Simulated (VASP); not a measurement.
# CoO (R-3m) in VASP: notebook

CoO is run at these levels: PBE; tasks: single point.

Program: VASP 6.6.1. These are calculated values, not measurements. Logs are shortened: lines on timing, memory, paths and dates and some standing lists are left out, and cuts for length are marked.

## (1) The cell of the first run

It takes space group R-3m (No. 166, trigonal). The conventional cell has a = 3.011 Å, b = 3.011 Å, c = 7.320 Å, α = 90.00°, β = 90.00°, γ = 120.00°. Within 2.8 Å of Co (site symmetry -3m) lie 6 O at 2.12 Å. O (site symmetry -3m) has 6 Co at 2.12 Å within 2.8 Å.

## (2) Single point, PBE, collinear spin, ferromagnetic start

File INCAR:

```
ALGO     = Normal         # electronic algorithm
EDIFF    = 1E-6           # SCF threshold, eV
ENCUT    = 600            # plane-wave cutoff, eV
GGA      = PE             # functional
GGA_COMPAT= F            
ISIF     = 2              # what is computed and relaxed
ISMEAR   = -1             # smearing method
ISPIN    = 2              # spin polarisation
LASPH    = T              # aspherical terms in the spheres
LCHARG   = F              # write CHGCAR
LMAXMIX  = 4              # l up to which the mixer works
LORBIT   = 11             # projections on sites
LREAL    = F              # projectors in reciprocal space
LWAVE    = F              # write WAVECAR
MAGMOM   = 1.8 0          # initial moments
NBANDS   = 18             # bands
NELM     = 200            # most SCF steps
PREC     = Accurate       # precision mode
SIGMA    = 0.1            # smearing width, eV
```

File KPOINTS:

```
k-points
0
Gamma
  9 9 9
```

File POSCAR:

```
CoO
1.0
    1.5054695400      0.8691832500      2.4399269100
   -1.5054695400      0.8691832500      2.4399269100
    0.0000000000     -1.7383664900      2.4399269100
Co O
1 1
Direct
    0.0000000000      0.0000000000      0.0000000000
    0.4999999984      0.4999999984      0.5000000012
```

Potentials or basis: VASP PAW PBE potentials, release 64 (Co, O).

The run is started by

```bash
> cat potpaw_PBE.64/Co/POTCAR potpaw_PBE.64/O/POTCAR > POTCAR
> mpirun -np 1 vasp_std > vasp.out
```

OUTCAR:

```text
EDIFF = 1E-6
   ENCUT = 600
   GGA = PE
   ISIF = 2
   ISMEAR = -1
   ISPIN = 2
   LASPH = T
   LORBIT = 11
   LREAL = F
   NELM = 200
   PREC = Accurate

 ion  position               nearest neighbor table
   1  0.000  0.000  0.000-   2 2.12   2 2.12   2 2.12   2 2.12   2 2.12   2 2.12
   2  0.500  0.500  0.500-   1 2.12   1 2.12   1 2.12   1 2.12   1 2.12   1 2.12

  LATTYP: Found a trigonal (rhomboedric) cell.
 ALAT       =     2.9958573697
 COS(alpha) =     0.4949531381

  Lattice vectors:

 A1 = (   1.5054695400,   0.8691832500,   2.4399269100)
 A2 = (  -1.5054695400,   0.8691832500,   2.4399269100)
 A3 = (   0.0000000000,  -1.7383664900,   2.4399269100)

Analysis of symmetry for initial positions (statically):
=====================================================================
 Subroutine PRICEL returns:
 Original cell was already a primitive cell.

 Routine SETGRP: Setting up the symmetry group for a
 trigonal (rhombohedral) supercell.

 Subroutine GETGRP returns: Found 12 space group operations
 (whereof 12 operations were pure point group operations)
 out of a pool of 12 trial point group operations.

The static configuration has the point symmetry D_3d.

Analysis of symmetry for dynamics (positions and initial velocities):
=====================================================================
 Subroutine PRICEL returns:
 Original cell was already a primitive cell.

 Routine SETGRP: Setting up the symmetry group for a
 trigonal (rhombohedral) supercell.

 Subroutine GETGRP returns: Found 12 space group operations
 (whereof 12 operations were pure point group operations)
 out of a pool of 12 trial point group operations.

The dynamic configuration has the point symmetry D_3d.

Analysis of structural, dynamic, and magnetic symmetry:
=====================================================================
 Subroutine PRICEL returns:
 Original cell was already a primitive cell.

 Routine SETGRP: Setting up the symmetry group for a
 trigonal (rhombohedral) supercell.

 Subroutine GETGRP returns: Found 12 space group operations
 (whereof 12 operations were pure point group operations)
 out of a pool of 12 trial point group operations.

The overall configuration has the point symmetry D_3d.

 Subroutine INISYM returns: Found 12 space group operations
 (whereof 12 operations are pure point group operations),
 and found     1 'primitive' translations

----------------------------------------------------------------------------------------

                                     Primitive cell

  volume of cell :      19.1563

  direct lattice vectors                    reciprocal lattice vectors
     1.505469540  0.869183250  2.439926910     0.332122296  0.191750896  0.136616114
    -1.505469540  0.869183250  2.439926910    -0.332122296  0.191750896  0.136616114
     0.000000000 -1.738366490  2.439926910     0.000000000 -0.383501793  0.136616115

  length of vectors
     2.995857370  2.995857370  2.995857370     0.407108816  0.407108816  0.407108816

  position of ions in fractional coordinates (direct lattice)
     0.000000000  0.000000000  0.000000000
     0.499999998  0.499999998  0.500000001

  ion indices of the primitive-cell ions
   primitive index   ion index
                 1           1
                 2           2

----------------------------------------------------------------------------------------

 KPOINTS: k-points

Automatic generation of k-mesh.
 Grid dimensions read from file:
 generate k-points for:    9    9    9

 Generating k-lattice:

  Cartesian coordinates                     Fractional coordinates (reciprocal lattice)
     0.036902477  0.021305655  0.015179568     0.111111111 -0.000000000  0.000000000
    -0.036902477  0.021305655  0.015179568    -0.000000000  0.111111111  0.000000000
     0.000000000 -0.042611310  0.015179568    -0.000000000 -0.000000000  0.111111111

  Length of vectors
     0.045234313  0.045234313  0.045234313

  Shift w.r.t. Gamma in fractional coordinates (k-lattice)
     0.000000000  0.000000000  0.000000000

 Subroutine IBZKPT returns following result:
 ===========================================

 Found     85 irreducible k-points:

 Following reciprocal coordinates:
            Coordinates               Weight
  0.000000  0.000000  0.000000      1.000000
  0.111111  0.000000  0.000000      6.000000
  0.222222  0.000000  0.000000      6.000000
  0.333333  0.000000  0.000000      6.000000
  0.444444  0.000000  0.000000      6.000000
  0.111111  0.111111  0.000000      6.000000
[... 16 lines left out ...]
 -0.333333  0.333333  0.000000      6.000000
  0.444444  0.444444  0.000000      6.000000
 [... further k-points ...]
   k-points           NKPTS =     85   k-points in BZ     NKDIM =     85   number of bands    NBANDS=     18
   number of dos      NEDOS =    301   number of ions     NIONS =      2
   total plane-waves  NPLWV =  13824
   dimension x,y,z NGX =    24 NGY =   24 NGZ =   24
   dimension x,y,z NGXF=    48 NGYF=   48 NGZF=   48
   ions per type =               1   1
   NGX,Y,Z   is equivalent  to a cutoff of  13.32, 13.32, 13.32 a.u.
   NGXF,Y,Z  is equivalent  to a cutoff of  26.64, 26.64, 26.64 a.u.
 SYSTEM =  unknown system
   PREC   = accura    normal or accurate (medium, high low for compatibility)
   ISTART =      0    job   : 0-new  1-cont  2-samecut
   ICHARG =      2    charge: 1-file 2-atom 10-const
   ISPIN  =      2    spin polarized calculation?
   LNONCOLLINEAR =      F non collinear calculations
   LSORBIT =      F    spin-orbit coupling
   LASPH  =      T    aspherical Exc in radial PAW
   ENCUT  =  600.0 eV  44.10 Ry    6.64 a.u.   5.98  5.98  5.98*2*pi/ulx,y,z
   NELM   =    200;   NELMIN=  2; NELMDL= -5     # of ELM steps
   EDIFF  = 0.1E-05   stopping-criterion for ELM
   LREAL  =      F    real-space projection
   EDIFFG = 0.1E-04   stopping-criterion for IOM
   NSW    =      0    number of steps for IOM
   IBRION =     -1    ionic relax: 0-MD 1-quasi-New 2-CG
   NFREE  =      0    steps in history (QN), initial steepest desc. (CG)
   ISIF   =      2    stress and relaxation
   ISYM   =      2    0-nonsym 1-usesym 2-fastsym
   POTIM  = 0.5000    time-step for ionic-motion
   TEBEG  =    0.0;   TEEND  =   0.0 temperature during run
   PSTRESS=    0.0 pullay stress
   NELECT =      15.0000    total number of electrons
   NUPDOWN=      -1.0000    fix difference up-down
   EMIN   =  10.00;   EMAX   =-10.00  energy-range for DOS
   EFERMI =   0.00;   METHOD = LEGACY
   ISMEAR =    -1;   SIGMA  =   0.10  broadening in eV -4-tet -1-fermi 0-gaus
   EFERMI_NEDOS =   21; number of points for ismear=-14 and -15
   IALGO  =     38    algorithm
   IMIX   =      4    mixing-type and parameters
     AMIX     =   0.40;   BMIX     =  1.00
     AMIX_MAG =   1.60;   BMIX_MAG =  1.00
  volume/ion in A,a.u.               =       9.58        64.64
  Fermi-wavevector in a.u.,A,eV,Ry     =   1.508927  2.851458 30.978555  2.276860
  Thomas-Fermi vector in A             =   2.619316
   LORBIT       =     11    0 simple, 1 ext, 2 COOP (PROOUT), +10 PAW based schemes
   GGA     = PE    functional components
   LHFCALC =     F    Hartree Fock is set to
   AEXX    =    0.0000 exact exchange contribution
   IVDW    =     0    specifies the selected vdW correction
   LEPSILON=     F    determine dielectric tensor
   LRPA    =     F    only Hartree local field effects (RPA)
 spin polarized calculation
  energy-cutoff  :      600.00
  volume of cell :       19.16
 maximum number of plane-waves:       649
   NGX = 11   NGY = 11   NGZ = 11

 number of electron      15.0000005 magnetization       2.8169589

 Free energy of the ion-electron system (eV)
  ---------------------------------------------------
  ext. energy  EPLUGINS =         0.00000000
  ---------------------------------------------------
  free energy    TOTEN  =       -13.11493631 eV

  energy without entropy =      -12.99727202  energy(sigma->0) =      -13.05610416

 E-fermi :   8.0263     XC(G=0): -12.4578

 val. band max:        8.0249075739   @ k =  -0.3333   0.1111   0.0000
 cond. band min:       8.0311638245   @ k =   0.4444   0.2222  -0.0000
 fundamental gap:      0.0062562506
 Fermi energy:         8.0262821584

 spin component 1

 k-point     1 :       0.0000    0.0000    0.0000
  band No.  band energies     occupation
      1     -12.2447      1.00000
      2       4.8154      1.00000
      3       4.8154      1.00000
      4       4.8553      1.00000
      5       4.8553      1.00000
      6       4.9035      1.00000
[... 10 lines left out ...]
     17      29.7576      0.00000
     18      33.0830      0.00000
[... 463 lines left out ...]
 k-point    24 :       0.4444    0.4444    0.0000
  band No.  band energies     occupation
      1     -11.0103      1.00000
      2       1.1161      1.00000
      3       3.6177      1.00000
      4       3.6708      1.00000
      5       4.1651      1.00000
      6       5.1593      1.00000
[... 10 lines left out ...]
     17      39.5259      0.00000
     18      39.5661      0.00000

 [... further k-points ...]

 spin component 2

 k-point     1 :       0.0000    0.0000    0.0000
  band No.  band energies     occupation
      1     -11.7830      1.00000
      2       5.3664      1.00000
      3       5.3664      1.00000
      4       5.4195      1.00000
      5       6.9052      0.99999
      6       6.9052      0.99999
[... 10 lines left out ...]
     17      30.7035      0.00000
     18      33.8952      0.00000
[... 463 lines left out ...]
 k-point    24 :       0.4444    0.4444    0.0000
  band No.  band energies     occupation
      1     -10.4785      1.00000
      2       1.5471      1.00000
      3       4.1110      1.00000
      4       4.1678      1.00000
      5       5.8116      1.00000
      6       8.1612      0.20601
[... 10 lines left out ...]
     17      39.6531      0.00000
     18      39.6936      0.00000

 [... further k-points ...]

------------------------ aborting loop because EDIFF is reached ----------------------------------------

  FORCE on cell =-STRESS in cart. coord.  units (eV):
  Direction    XX          YY          ZZ          XY          YZ          ZX
  --------------------------------------------------------------------------------------
  -------------------------------------------------------------------------------------
  Total       -0.0981199     -0.0981199     -0.1059754      0.0000000     -0.0000000      0.0000000
  in kB       -8.2064681     -8.2064682     -8.8634817      0.0000000     -0.0000000      0.0000000
  external PRESSURE =      -8.4254726 kB  Pullay stress =       0.0000000 kB

 VOLUME and BASIS-vectors are now :
 -----------------------------------------------------------------------------
  energy-cutoff  :      600.00
  volume of cell :       19.16
      direct lattice vectors                 reciprocal lattice vectors
     1.505469540  0.869183250  2.439926910     0.332122296  0.191750896  0.136616114
    -1.505469540  0.869183250  2.439926910    -0.332122296  0.191750896  0.136616114
     0.000000000 -1.738366490  2.439926910     0.000000000 -0.383501793  0.136616115

 POSITION                                       TOTAL-FORCE (eV/Angst)
 -----------------------------------------------------------------------------------
      0.00000      0.00000      0.00000         0.000000     -0.000000     -0.000000
      0.00000      0.00000      3.65989         0.000000      0.000000      0.000000
 -----------------------------------------------------------------------------------
    total drift:                               -0.000000      0.000005      0.000005

  FREE ENERGIE OF THE ION-ELECTRON SYSTEM (eV)
  ---------------------------------------------------
  free  energy   TOTEN  =       -13.1149363067 eV

  energy  without entropy=      -12.9972720161  energy(sigma->0) =      -13.05610416

 total charge

# of ion       s       p       d       tot
------------------------------------------
    1        0.296   0.361   7.156   7.813
    2        1.553   3.426   0.000   4.980
--------------------------------------------------
tot          1.849   3.787   7.156  12.792

 magnetization (x)

# of ion       s       p       d       tot
------------------------------------------
    1        0.021   0.018   2.458   2.497
    2        0.028   0.243   0.000   0.271
--------------------------------------------------
tot          0.049   0.261   2.458   2.768
```

Run time: 88 s. Hardware: 1 thread of Intel Xeon 8481C, shared host; peak memory 0.19 GiB.

Results:

| Item | Value |
| --- | --- |
| Free energy | -13.1149 eV |
| Pressure | -0.8 GPa |
| Net moment | 2.82 μB per cell |
| Site moments | Co +2.50; O +0.27 μB |
| Valence electrons inside the program's atomic spheres | Co 7.81; O 4.98 |

Caveat: a cell with one magnetic atom can't hold antiferromagnetic order, which such compounds often take; semilocal functionals often make such compounds metallic where correlation or magnetic order opens a gap, which also shifts bond lengths. With open d or f shells a metallic result of PBE can be an artefact of self-interaction; +U or a hybrid may open a gap.

## (3) Single point, PBE, collinear spin, ferromagnetic start

File INCAR:

```
SYSTEM = CoO
PREC     = Accurate       ! precision mode
ENCUT    = 600            ! plane-wave cutoff, eV
EDIFF    = 1E-6           ! SCF threshold, eV
ISMEAR   = -1             ! smearing method
SIGMA    = 0.1            ! smearing width, eV
LREAL    = .FALSE.        ! projectors in reciprocal space
LASPH    = .TRUE.         ! aspherical terms in the spheres
NELM     = 200            ! most SCF steps
ALGO     = Normal         ! electronic algorithm
ISIF     = 2              ! what is computed and relaxed
LWAVE    = .FALSE.        ! write WAVECAR
LCHARG   = .TRUE.         ! write CHGCAR
ISPIN    = 2              ! spin polarisation
MAGMOM   = 1.8 0          ! initial moments
LORBIT   = 11             ! projections on sites
LMAXMIX  = 4              ! l up to which the mixer works
GGA      = PE             ! functional
LELF     = .TRUE.         ! ELF
LVHAR    = .TRUE.       
NBANDS   = 18             ! bands
GGA_COMPAT= .FALSE.
```

File KPOINTS:

```
Automatic mesh
0
G
  9 9 9
  0 0 0
```

POSCAR is that of step 2.

Potentials or basis: VASP PAW PBE potentials, release 64 (Co, O).

The run is started by

```bash
> cat potpaw_PBE.64/Co/POTCAR potpaw_PBE.64/O/POTCAR > POTCAR
> mpirun -np 1 vasp_std > vasp.out
```

It took 84 s on 1 thread of Intel Xeon 8481C, shared host; peak memory 0.19 GiB.

The run converged. Its results:

```
Free energy                                           : -13.1149 eV
Pressure                                              : -0.8 GPa
Net moment                                            : 2.82 μB per cell
Site moments                                          : Co +2.50; O +0.27 μB
Valence electrons inside the program's atomic spheres : Co 7.81; O 4.98
```

Levels at points of the mesh, in eV from the Fermi level:
Spin up:
```tsv
k point	band 7	band 8	band 9	band 10	band 11	band 12
(0.00, 0.00, 0.00)	-3.03	-3.03	-2.99	1.05	16.89	18.15
```
Spin down:
| k point | band 4 | band 5 | band 6 | band 7 | band 8 | band 9 |
| --- | --- | --- | --- | --- | --- | --- |
| (0.00, 0.00, 0.00) | -2.61 | -1.12 | -1.12 | -1.09 | 0.06 | 0.06 |

Caveat: a cell with one magnetic atom can't hold antiferromagnetic order, which such compounds often take; semilocal functionals often make such compounds metallic where correlation or magnetic order opens a gap, which also shifts bond lengths. With open d or f shells a metallic result of PBE can be an artefact of self-interaction; +U or a hybrid may open a gap.
